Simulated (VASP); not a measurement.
# Al3Fe (P4_2/mnm) in VASP: single point with PBE

Aim: the single point of Al3Fe with PBE.

All numbers are computed with VASP 6.6.1; they aren't measurements. Logs are shortened: lines on timing, memory, paths and dates and some standing lists are left out, and cuts for length are marked.

### Step 1. The cell of the first run

The structure is tetragonal, space group P4_2/mnm (No. 136). Conventional cell: a = 6.278 Å, b = 6.278 Å, c = 6.348 Å, α = 90.00°, β = 90.00°, γ = 90.00°. Within 3.2 Å of Al (site symmetry 2/m) lie 2 Fe at 2.38 Å and 10 Al at 2.81 to 3.17 Å. Within 3.1 Å of Al (site symmetry m) lie 3 Fe at 2.37 to 2.46 Å and 6 Al at 2.77 to 3.01 Å. Fe (site symmetry m2m) has 8 Al at 2.37 to 2.46 Å and 1 Fe at 2.75 Å within 3.1 Å.

### Step 2. Single point, PBE

INCAR

```
SYSTEM = Al3Fe
PREC = Accurate
ENCUT = 520
EDIFF = 1E-7
ISMEAR = 0
SIGMA = 0.01
LREAL = Auto
LASPH = .True.
NELM = 100
ALGO = Normal
ISIF = 2
LWAVE = .False.
LCHARG = .False.
GGA = PE
NBANDS = 48
```

KPOINTS

```
Automatic mesh
0
Gamma
  6 6 6
  0 0 0
```

POSCAR

```
Al3Fe
1.0
    6.2776706554      0.0000000000      0.0000000000
    0.0000000000      6.2776706554      0.0000000000
    0.0000000000      0.0000000000      6.3476667616
Al Fe
12 4
Direct
    0.5000000000      0.0000000000      0.5000000000
    0.0000000000      0.5000000000      0.5000000000
    0.3440314338      0.6559685662      0.2374286142
    0.3440314338      0.6559685662      0.7625713858
    0.6559685662      0.3440314338      0.7625713858
    0.6559685662      0.3440314338      0.2374286142
    0.0000000000      0.5000000000      0.0000000000
    0.5000000000      0.0000000000      0.0000000000
    0.8440314338      0.8440314338      0.2625713858
    0.1559685662      0.1559685662      0.2625713858
    0.8440314338      0.8440314338      0.7374286142
    0.1559685662      0.1559685662      0.7374286142
    0.1546926507      0.8453073493      0.5000000000
    0.8453073493      0.1546926507      0.5000000000
    0.3453073493      0.3453073493      0.0000000000
    0.6546926507      0.6546926507      0.0000000000
```

Potentials or basis: VASP PAW PBE potentials, release 64 (Al, Fe).

On the command line:

```sh
$ cat potpaw_PBE.64/Al/POTCAR potpaw_PBE.64/Fe/POTCAR > POTCAR
$ mpirun -np 1 vasp_std > vasp.out
```

OUTCAR:

```text
SYSTEM = Al3Fe
   PREC = Accurate
   ENCUT = 520
   EDIFF = 1E-7
   ISMEAR = 0
   LREAL = Auto
   LASPH = .True.
   NELM = 100
   ISIF = 2
   GGA = PE

 ion  position               nearest neighbor table
   1  0.500  0.000  0.500-  13 2.38  14 2.38  11 2.81  12 2.81   9 2.81  10 2.81   5 2.90   6 2.90
                             3 2.90   4 2.90   8 3.17   8 3.17
   2  0.000  0.500  0.500-  13 2.38  14 2.38  11 2.81  12 2.81   9 2.81  10 2.81   5 2.90   6 2.90
                             3 2.90   4 2.90   7 3.17   7 3.17
   3  0.344  0.656  0.237-  13 2.37  15 2.46  16 2.46   6 2.77   8 2.81   7 2.81   1 2.90   2 2.90
                             4 3.01   4 3.33  10 3.36   9 3.36  10 3.36   9 3.36
   4  0.344  0.656  0.763-  13 2.37  15 2.46  16 2.46   5 2.77   8 2.81   7 2.81   1 2.90   2 2.90
                             3 3.01   3 3.33  11 3.36  12 3.36  12 3.36  11 3.36
   5  0.656  0.344  0.763-  14 2.37  15 2.46  16 2.46   4 2.77   8 2.81   7 2.81   1 2.90   2 2.90
                             6 3.01   6 3.33  11 3.36  12 3.36  11 3.36  12 3.36
   6  0.656  0.344  0.237-  14 2.37  15 2.46  16 2.46   3 2.77   8 2.81   7 2.81   1 2.90   2 2.90
                             5 3.01   5 3.33  10 3.36   9 3.36   9 3.36  10 3.36
   7  0.000  0.500  0.000-  15 2.38  16 2.38   5 2.81   6 2.81   3 2.81   4 2.81  11 2.90  12 2.90
                             9 2.90  10 2.90   2 3.17   2 3.17
   8  0.500  0.000  0.000-  15 2.38  16 2.38   5 2.81   6 2.81   3 2.81   4 2.81  11 2.90  12 2.90
                             9 2.90  10 2.90   1 3.17   1 3.17
   9  0.844  0.844  0.263-  16 2.37  14 2.46  13 2.46  10 2.77   1 2.81   2 2.81   7 2.90   8 2.90
                            11 3.01  11 3.33   3 3.36   6 3.36   6 3.36   3 3.36
  10  0.156  0.156  0.263-  15 2.37  14 2.46  13 2.46   9 2.77   1 2.81   2 2.81   7 2.90   8 2.90
                            12 3.01  12 3.33   3 3.36   6 3.36   3 3.36   6 3.36
  11  0.844  0.844  0.737-  16 2.37  14 2.46  13 2.46  12 2.77   1 2.81   2 2.81   7 2.90   8 2.90
                             9 3.01   9 3.33   5 3.36   4 3.36   5 3.36   4 3.36
  12  0.156  0.156  0.737-  15 2.37  14 2.46  13 2.46  11 2.77   1 2.81   2 2.81   7 2.90   8 2.90
                            10 3.01  10 3.33   5 3.36   4 3.36   4 3.36   5 3.36
  13  0.155  0.845  0.500-   3 2.37   4 2.37   1 2.38   2 2.38   9 2.46  10 2.46  11 2.46  12 2.46
                            14 2.75
  14  0.845  0.155  0.500-   5 2.37   6 2.37   1 2.38   2 2.38   9 2.46  10 2.46  11 2.46  12 2.46
                            13 2.75
  15  0.345  0.345  0.000-  10 2.37  12 2.37   7 2.38   8 2.38   3 2.46   4 2.46   5 2.46   6 2.46
                            16 2.75
  16  0.655  0.655  0.000-   9 2.37  11 2.37   7 2.38   8 2.38   3 2.46   4 2.46   5 2.46   6 2.46
                            15 2.75

  LATTYP: Found a simple tetragonal cell.
 ALAT       =     6.2776706554
 C/A-ratio  =     1.0111500125

  Lattice vectors:

 A1 = (   6.2776706554,   0.0000000000,   0.0000000000)
 A2 = (   0.0000000000,   6.2776706554,   0.0000000000)
 A3 = (   0.0000000000,   0.0000000000,   6.3476667616)

Analysis of symmetry for initial positions (statically):
=====================================================================
 Subroutine PRICEL returns:
 Original cell was already a primitive cell.

 Routine SETGRP: Setting up the symmetry group for a
 simple tetragonal supercell.

 Subroutine GETGRP returns: Found 16 space group operations
 (whereof  8 operations were pure point group operations)
 out of a pool of 16 trial point group operations.

The static configuration has the point symmetry D_2h.
 The point group associated with its full space group is D_4h.

Analysis of symmetry for dynamics (positions and initial velocities):
=====================================================================
 Subroutine PRICEL returns:
 Original cell was already a primitive cell.

 Routine SETGRP: Setting up the symmetry group for a
 simple tetragonal supercell.

 Subroutine GETGRP returns: Found 16 space group operations
 (whereof  8 operations were pure point group operations)
 out of a pool of 16 trial point group operations.

The dynamic configuration has the point symmetry D_2h.
 The point group associated with its full space group is D_4h.

 Subroutine INISYM returns: Found 16 space group operations
 (whereof  8 operations are pure point group operations),
 and found     1 'primitive' translations

----------------------------------------------------------------------------------------

                                     Primitive cell

  volume of cell :     250.1561

  direct lattice vectors                    reciprocal lattice vectors
     6.277670655  0.000000000  0.000000000     0.159294754  0.000000000  0.000000000
     0.000000000  6.277670655  0.000000000     0.000000000  0.159294754  0.000000000
     0.000000000  0.000000000  6.347666762     0.000000000  0.000000000  0.157538201

  length of vectors
     6.277670655  6.277670655  6.347666762     0.159294754  0.159294754  0.157538201

  position of ions in fractional coordinates (direct lattice)
     0.500000000  0.000000000  0.500000000
     0.000000000  0.500000000  0.500000000
     0.344031434  0.655968566  0.237428614
     0.344031434  0.655968566  0.762571386
     0.655968566  0.344031434  0.762571386
     0.655968566  0.344031434  0.237428614
[... 8 lines left out ...]
     0.345307349  0.345307349  0.000000000
     0.654692651  0.654692651  0.000000000

  ion indices of the primitive-cell ions
   primitive index   ion index
                 1           1
                 2           2
                 3           3
                 4           4
                 5           5
                 6           6
[... 8 lines left out ...]
                15          15
                16          16

----------------------------------------------------------------------------------------

 KPOINTS: Automatic mesh

Automatic generation of k-mesh.
 Grid dimensions read from file:
 generate k-points for:    6    6    6

 Generating k-lattice:

  Cartesian coordinates                     Fractional coordinates (reciprocal lattice)
     0.026549126  0.000000000  0.000000000     0.166666667  0.000000000  0.000000000
     0.000000000  0.026549126  0.000000000     0.000000000  0.166666667  0.000000000
     0.000000000  0.000000000  0.026256367     0.000000000  0.000000000  0.166666667

  Length of vectors
     0.026549126  0.026549126  0.026256367

  Shift w.r.t. Gamma in fractional coordinates (k-lattice)
     0.000000000  0.000000000  0.000000000

 Subroutine IBZKPT returns following result:
 ===========================================

 Found     40 irreducible k-points:

 Following reciprocal coordinates:
            Coordinates               Weight
  0.000000  0.000000  0.000000      1.000000
  0.166667  0.000000  0.000000      4.000000
  0.333333  0.000000  0.000000      4.000000
  0.500000  0.000000  0.000000      2.000000
  0.166667  0.166667  0.000000      4.000000
  0.333333  0.166667  0.000000      8.000000
[... 16 lines left out ...]
  0.333333  0.000000  0.333333      8.000000
  0.500000  0.000000  0.333333      4.000000
 [... further k-points ...]
   k-points           NKPTS =     40   k-points in BZ     NKDIM =     40   number of bands    NBANDS=     48
   number of dos      NEDOS =    301   number of ions     NIONS =     16
   total plane-waves  NPLWV = 110592
   dimension x,y,z NGX =    48 NGY =   48 NGZ =   48
   dimension x,y,z NGXF=    96 NGYF=   96 NGZF=   96
   ions per type =              12   4
   NGX,Y,Z   is equivalent  to a cutoff of  12.71, 12.71, 12.57 a.u.
   NGXF,Y,Z  is equivalent  to a cutoff of  25.42, 25.42, 25.14 a.u.
 SYSTEM =  Al3Fe
   PREC   = accura    normal or accurate (medium, high low for compatibility)
   ISTART =      0    job   : 0-new  1-cont  2-samecut
   ICHARG =      2    charge: 1-file 2-atom 10-const
   ISPIN  =      1    spin polarized calculation?
   LNONCOLLINEAR =      F non collinear calculations
   LSORBIT =      F    spin-orbit coupling
   LASPH  =      T    aspherical Exc in radial PAW
   ENCUT  =  520.0 eV  38.22 Ry    6.18 a.u.  11.67 11.67 11.80*2*pi/ulx,y,z
   NELM   =    100;   NELMIN=  2; NELMDL= -5     # of ELM steps
   EDIFF  = 0.1E-06   stopping-criterion for ELM
   LREAL  =      T    real-space projection
   EDIFFG = 0.1E-05   stopping-criterion for IOM
   NSW    =      0    number of steps for IOM
   IBRION =     -1    ionic relax: 0-MD 1-quasi-New 2-CG
   NFREE  =      0    steps in history (QN), initial steepest desc. (CG)
   ISIF   =      2    stress and relaxation
   ISYM   =      2    0-nonsym 1-usesym 2-fastsym
   POTIM  = 0.5000    time-step for ionic-motion
   TEBEG  =    0.0;   TEEND  =   0.0 temperature during run
   PSTRESS=    0.0 pullay stress
   NELECT =      68.0000    total number of electrons
   NUPDOWN=      -1.0000    fix difference up-down
   EMIN   =  10.00;   EMAX   =-10.00  energy-range for DOS
   EFERMI =   0.00;   METHOD = LEGACY
   ISMEAR =     0;   SIGMA  =   0.01  broadening in eV -4-tet -1-fermi 0-gaus
   EFERMI_NEDOS =   21; number of points for ismear=-14 and -15
   IALGO  =     38    algorithm
   IMIX   =      4    mixing-type and parameters
     AMIX     =   0.40;   BMIX     =  1.00
     AMIX_MAG =   1.60;   BMIX_MAG =  1.00
  volume/ion in A,a.u.               =      15.63       105.51
  Fermi-wavevector in a.u.,A,eV,Ry     =   1.060492  2.004039 15.301702  1.124643
  Thomas-Fermi vector in A             =   2.195875
   LORBIT       =      0    0 simple, 1 ext, 2 COOP (PROOUT), +10 PAW based schemes
   GGA     = PE    functional components
   LHFCALC =     F    Hartree Fock is set to
   AEXX    =    0.0000 exact exchange contribution
   IVDW    =     0    specifies the selected vdW correction
   LEPSILON=     F    determine dielectric tensor
   LRPA    =     F    only Hartree local field effects (RPA)
 non-spin polarized calculation
 Gauss-broadening in eV      SIGMA  =   0.01
  energy-cutoff  :      520.00
  volume of cell :      250.16
 maximum number of plane-waves:      6788
 NGX is ok and might be reduce to    48
   NGX = 23   NGY = 23   NGZ = 23

 number of electron      68.0000011 magnetization

 Free energy of the ion-electron system (eV)
  ---------------------------------------------------
  ext. energy  EPLUGINS =         0.00000000
  ---------------------------------------------------
  free energy    TOTEN  =       -83.17815381 eV

  energy without entropy =      -83.17815381  energy(sigma->0) =      -83.17815381

 E-fermi :   6.8478     XC(G=0): -10.4727

 val. band max:        6.7859064655   @ k =   0.5000   0.5000   0.5000
 cond. band min:       6.9395517756   @ k =   0.0000   0.0000   0.3333
 fundamental gap:      0.1536453101
 Fermi energy:         6.8478193104

 k-point     1 :       0.0000    0.0000    0.0000
  band No.  band energies     occupation
      1      -3.2394      2.00000
      2      -0.0623      2.00000
      3       0.0863      2.00000
      4       0.2573      2.00000
      5       0.4803      2.00000
      6       0.4803      2.00000
[... 38 lines left out ...]
     45       9.4210      0.00000
     46       9.6640      0.00000

 k-point     2 :       0.1667    0.0000    0.0000
  band No.  band energies     occupation
      1      -3.1348      2.00000
      2      -0.7534      2.00000
      3       0.1496      2.00000
      4       0.3443      2.00000
      5       0.5758      2.00000
      6       0.8780      2.00000
[... 38 lines left out ...]
     45      10.2012      0.00000
     46      10.3178      0.00000

 k-point     3 :       0.3333    0.0000    0.0000
  band No.  band energies     occupation
      1      -2.8227      2.00000
      2      -1.6077      2.00000
      3       0.4511      2.00000
      4       0.6029      2.00000
      5       0.8514      2.00000
      6       1.2200      2.00000
[... 1018 lines left out ...]
     45       9.8675      0.00000
     46       9.8804      0.00000

 k-point    24 :       0.5000    0.0000    0.3333
  band No.  band energies     occupation
      1      -1.9302      2.00000
      2      -1.9302      2.00000
      3      -0.6870      2.00000
      4      -0.6870      2.00000
      5       1.4701      2.00000
      6       1.4701      2.00000
[... 38 lines left out ...]
     45      10.1310      0.00000
     46      10.1310      0.00000

 [... further k-points ...]

 [bands above 46 left out]

------------------------ aborting loop because EDIFF is reached ----------------------------------------

  FORCE on cell =-STRESS in cart. coord.  units (eV):
  Direction    XX          YY          ZZ          XY          YZ          ZX
  --------------------------------------------------------------------------------------
  -------------------------------------------------------------------------------------
  Total       -0.1690472     -0.1690472     -0.2511109      0.0000000      0.0000000      0.0000000
  in kB       -1.0826983     -1.0826983     -1.6082920      0.0000000      0.0000000      0.0000000
  external PRESSURE =      -1.2578962 kB  Pullay stress =       0.0000000 kB

 VOLUME and BASIS-vectors are now :
 -----------------------------------------------------------------------------
  energy-cutoff  :      520.00
  volume of cell :      250.16
      direct lattice vectors                 reciprocal lattice vectors
     6.277670655  0.000000000  0.000000000     0.159294754  0.000000000  0.000000000
     0.000000000  6.277670655  0.000000000     0.000000000  0.159294754  0.000000000
     0.000000000  0.000000000  6.347666762     0.000000000  0.000000000  0.157538201

 POSITION                                       TOTAL-FORCE (eV/Angst)
 -----------------------------------------------------------------------------------
      3.13884      0.00000      3.17383        -0.000000     -0.000000      0.000000
      0.00000      3.13884      3.17383        -0.000000     -0.000000      0.000000
      2.15972      4.11795      1.50712         0.002086     -0.002086     -0.006927
      2.15972      4.11795      4.84055         0.002086     -0.002086      0.006927
      4.11795      2.15972      4.84055        -0.002086      0.002086      0.006927
      4.11795      2.15972      1.50712        -0.002086      0.002086     -0.006927
[... 8 lines left out ...]
      2.16773      2.16773      0.00000         0.001755      0.001755      0.000000
      4.10994      4.10994      0.00000        -0.001755     -0.001755     -0.000000
 -----------------------------------------------------------------------------------
    total drift:                                0.000000     -0.000000      0.000000

  FREE ENERGIE OF THE ION-ELECTRON SYSTEM (eV)
  ---------------------------------------------------
  free  energy   TOTEN  =       -83.1781538057 eV

  energy  without entropy=      -83.1781538057  energy(sigma->0) =      -83.17815381
```

It took 25 min on 1 thread of AMD EPYC 7R43 (Zen 3), shared host; peak memory 0.45 GiB.

What came out:

```yaml
Free_energy: -83.1782 eV
Pressure: -0.1 GPa
Largest_force: 0.008 eV/Å
```

Forces on the atoms (eV/Å):
```
Al   0.000  0.000  0.000
Al   0.000  0.000  0.000
Al   0.002 -0.002 -0.007
Al   0.002 -0.002  0.007
Al  -0.002  0.002  0.007
Al  -0.002  0.002 -0.007
Al   0.000  0.000  0.000
Al   0.000  0.000  0.000
Al   0.002  0.002  0.007
Al  -0.002 -0.002  0.007
Al   0.002  0.002 -0.007
Al  -0.002 -0.002 -0.007
Fe  -0.002  0.002  0.000
Fe   0.002 -0.002  0.000
Fe   0.002  0.002  0.000
Fe  -0.002 -0.002  0.000
```

Caveat: the run has no spin polarisation. Spin polarisation is off, so any magnetic state and its effect on volume and gap are missing.
